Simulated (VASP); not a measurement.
Runs of VASP 6.6.1 on AlP. The structure is that of space group F-43m (No. 216), or close to it. The cells are those of the table. 

| cell | k mesh | gap on the mesh (eV) | pressure (GPa) |
| --- | --- | --- | --- |
| a = 3.833 Å, angles 60.3°, 2 atoms | 8 × 8 × 8 | 1.37 | 0.1 |
| a = 3.823 Å, angles 60.0°, 2 atoms | 8 × 8 × 8 | 1.38 | (a) |
| a = 3.852, b = 3.852, c = 3.842 Å, angles 60.1, 60.1, 59.8°, 2 atoms | 8 × 8 × 8 | 1.41 | -0.4 |
| a = 3.862 Å, angles 60.0°, 2 atoms | 8 × 8 × 8 | 1.44 | (b) |
| a = 3.833, b = 3.833, c = 3.842 Å, angles 59.9, 59.9, 60.2°, 2 atoms | 8 × 8 × 8 | 1.37 | 0.5 |
| a = 3.842 Å, angles 60.0°, 2 atoms | 10 × 10 × 10 | 1.41 | 0.0 |
| a = 3.842 Å, angles 60.0°, 2 atoms | 8 × 8 × 8 | 1.41 | 0.1 |

Alike in all rows: task single point; level LDA; potentials or basis VASP PAW LDA potentials, release 64 (Al, P); no spin polarisation; cutoff (eV) 500; smearing gaussian 0.01 eV.

**Question.** Fill in the values left out.

**Answer.** (a) 1.5; (b) -1.3.

A k mesh can miss the band edges.

Cost: 7 timed runs behind this (LDA single point; inputs of 2 atoms) took 5.5 to 12 s of wall time each (median 8.6 s), on one MPI rank of AMD EPYC 9R45 (Zen 5). Launch command: `mpirun -np 1 vasp_std > vasp.out`. The hosts were shared with other jobs, which can slow a run.
